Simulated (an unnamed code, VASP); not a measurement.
# One calculation of Te2Mo, two programs

The input INCAR:

```
SYSTEM = Te2Mo
  PREC = Accurate
  ENCUT = 520
  EDIFF = 1E-6
  ISMEAR = 0
  SIGMA = 0.05
  LREAL = .FALSE.
  LASPH = .TRUE.
  NELM = 80
  ALGO = Normal
  ISIF = 2
  LWAVE = .FALSE.
  LCHARG = .FALSE.
  LDIPOL = .TRUE.
  IDIPOL = 3
  DIPOL = 0.5 0.5 0.500
  GGA = PS
  IBRION = 2
  NSW = 80
  EDIFFG = -0.02
  KPAR = 4
```

File KPOINTS:

```
Automatic mesh
0
G
  9 9 1
  0 0 0
```

File POSCAR:

```
Te2Mo
1.0
    3.4939942408      0.0000000000      0.0000000000
   -1.7469971204      3.0258877732      0.0000000000
    0.0000000000      0.0000000000     39.6234214158
Te Mo
8 4
Direct
    0.3333333333      0.6666666667      0.1892819886
    0.3333333333      0.6666666667      0.2804051903
    0.6666666667      0.3333333333      0.3660529290
    0.6666666667      0.3333333333      0.4571761307
    0.3333333333      0.6666666667      0.5428238693
    0.3333333333      0.6666666667      0.6339470710
    0.6666666667      0.3333333333      0.7195948097
    0.6666666667      0.3333333333      0.8107180114
    0.6666666667      0.3333333333      0.2348435894
    0.3333333333      0.6666666667      0.4116145298
    0.6666666667      0.3333333333      0.5883854702
    0.3333333333      0.6666666667      0.7651564106
```

Input for the unnamed code:

```yaml
crystal:
  lattice:
    - [3.4939942408, 0.0, 0.0]
    - [-1.7469971204, 3.0258877732, 0.0]
    - [0.0, 0.0, 39.6234214158]
  atoms:
    - { symbol: Te, position: [0.3333333333, 0.6666666667, 0.1892819886] }
    - { symbol: Mo, position: [0.6666666667, 0.3333333333, 0.2348435894] }
    - { symbol: Te, position: [0.3333333333, 0.6666666667, 0.2804051903] }
    - { symbol: Te, position: [0.6666666667, 0.3333333333, 0.366052929] }
    - { symbol: Mo, position: [0.3333333333, 0.6666666667, 0.4116145298] }
    - { symbol: Te, position: [0.6666666667, 0.3333333333, 0.4571761307] }
    - { symbol: Te, position: [0.3333333333, 0.6666666667, 0.5428238693] }
    - { symbol: Mo, position: [0.6666666667, 0.3333333333, 0.5883854702] }
    - { symbol: Te, position: [0.3333333333, 0.6666666667, 0.633947071] }
    - { symbol: Te, position: [0.6666666667, 0.3333333333, 0.7195948097] }
    - { symbol: Mo, position: [0.3333333333, 0.6666666667, 0.7651564106] }
    - { symbol: Te, position: [0.6666666667, 0.3333333333, 0.8107180114] }
basis:
  ecutwfc: 420
kpoints:
  mp_grid: { grid: [9, 9, 1] }
hamiltonian:
  xc: pbesol
scf:
  occupations: { method: gaussian, width: 0.05 }
output:
  forces: true
  eigenvalues: true
relax:
  adjacent_minimum: "off"
  f_tol: 0.02
  max_steps: 60
efield:
  axis: 3
  dipole_correction: true
  ramp_width: 0.04
```

Alike in both runs: task relaxation of the atoms; functional PBEsol; k mesh 9 × 9 × 1; occupations gaussian, width 0.05 eV; no spin polarisation.

|  | VASP | unnamed code |
| --- | --- | --- |
| version | VASP 6.6.1 | unnamed code |
| potentials or method | VASP PAW PBE potentials, release 64 (Te, Mo_sv) | scalar-relativistic, plane waves, PAW |
| plane-wave cutoff (eV) | 520 | 420 |
| valence electrons in the cell | 104 | 184 |

```csv
,VASP,unnamed code,unnamed code less VASP
"gap on the k mesh at the Fermi level, each at its own relaxed structure (eV)",0.88,0.88,+0.004
```

VASP's potentials were made for PBE, not for PBEsol. VASP's potentials hold 104 valence electrons a cell and the unnamed code's 184, so a difference there can come from the potentials and not from the codes.

Spin-orbit coupling is off throughout.

Run times:

- unnamed code: 131 s of wall time on 2 threads of an Arm Neoverse V2, started by `dft run input.yaml --threads 2 --pin off --max-ram 5120MiB --backend cpu --events-out ev --progress --plain --runs-dir out`.

Each time is that of a single run on a host shared with other jobs, which can slow it. The unnamed code's time covers its whole relaxation, of 3 steps. The unnamed code was a development build. These times show the scale of the cost.
